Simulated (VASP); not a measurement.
## TaMoSeS3 (an interface model): single point with PBEsol+D3(BJ)

The system is TaMoSeS3 (an interface model).

```
S Ta Se Mo
1.0
     3.22484    0.00000    0.00000
    -1.61242    2.79279    0.00000
     0.00000    0.00000   24.52000
S Ta Se Mo
3 1 1 1
Direct
  0.66667 0.33333 0.31535
  0.66667 0.33333 0.44402
  0.00000 0.00000 0.68349
  0.33333 0.66667 0.38007
  0.00000 0.00000 0.55335
  0.33333 0.66667 0.62169
```

* Program: VASP 6.6.1
* Task: single point
* Functional: PBEsol
* Dispersion: D3(BJ)
* Potentials or basis: VASP PAW PBE potentials, release 64 (S, Ta_pv, Se, Mo_sv)
* Cutoff: 400 eV
* k mesh: 12 × 12 × 1
* Occupations: gaussian, width 0.04 eV
* Spin: no spin polarisation

- Largest force: 0.042 eV/Å
- Band gap on the k mesh: zero (an odd number of electrons rules out a gap without spin polarisation)
- Dispersion energy per atom: -0.337 eV

Forces in eV/Å, atoms in the order of the input:
```
S    0.000  0.000 -0.023
S    0.000  0.000  0.022
S    0.000  0.000  0.008
Ta   0.000  0.000 -0.004
Se   0.000  0.000 -0.042
Mo   0.000  0.000  0.038
```

Levels at points of the mesh, in eV from the Fermi level:
```tsv
k point	band 21	band 22	band 23	band 24	band 25	band 26	band 27	band 28
(0.00, 0.00, 0.00)	-1.03	-1.03	-0.89	0.01	1.25	2.80	2.80	3.12
(0.50, 0.00, 0.00)	-1.35	-1.08	-0.78	-0.71	-0.26	2.08	2.54	3.45
```

Run time: 5.7 min on 1 thread of Intel Xeon 8259CL, with other jobs on the host, peak memory 0.37 GiB.

Caveat: the PAW data sets were made with another functional, which shifts forces and pressure a little; spin-orbit coupling is left out, which moves the levels of the heavy elements; an odd number of electrons without spin polarisation forces a metal; a magnetic or distorted state may lie lower.
